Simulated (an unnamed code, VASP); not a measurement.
**PtSe2 in VASP and in the unnamed code**

```
CELL_PARAMETERS angstrom
3.70279 0.00000 0.00000
-1.85139 3.20671 0.00000
0.00000 0.00000 30.06206
ATOMIC_POSITIONS crystal
Pt 0.00000 0.00000 0.29938
Se 0.33333 0.66667 0.34324
Se 0.66667 0.33333 0.25553
```

Alike in both runs: task single point; functional PBE0; k mesh 6 × 6 × 1; no spin polarisation.

|  | VASP | unnamed code |
| --- | --- | --- |
| version | VASP 6.6.1 | unnamed code |
| potentials or method | VASP PAW PBE potentials, release 64 (Pt, Se) | plane waves, PAW |
| plane-wave cutoff (eV) | 520 | 420 |
| occupations | gaussian, width 0.01 eV | fixed |
| valence electrons in the cell | 22 | 50 |

|  | VASP | unnamed code | unnamed code less VASP |
| --- | --- | --- | --- |
| gap on the k mesh at the Fermi level (eV) | 2.87 | 2.86 | -0.005 |
| rms of the force components (eV/Å) | 0.133 | 0.125 | -0.0080 |

Atom by atom the forces differ by 0.008 eV/Å (rms over components). VASP's potentials hold 22 valence electrons a cell and the unnamed code's 50, so a difference there can come from the potentials and not from the codes. The unnamed code's warnings: stress exchange threshold loose, stress scf threshold loose.

Spin-orbit coupling is off throughout.

Time and hardware:

|  | VASP | unnamed code |
| --- | --- | --- |
| wall time | not given | 51 s |
| run on | 1 core | 2 threads |
| processor | Intel Xeon 6975P-C (Granite Rapids) | AMD EPYC 7R13 (Zen 3) |
| GPUs | none | 1 NVIDIA H100 GPU |
| launch command | `mpirun -np 1 vasp_std > vasp.out` | not recorded |

Each run was timed once on a host shared with other jobs, which can slow it. A time includes anything else that the run computed. The unnamed code was a development build.
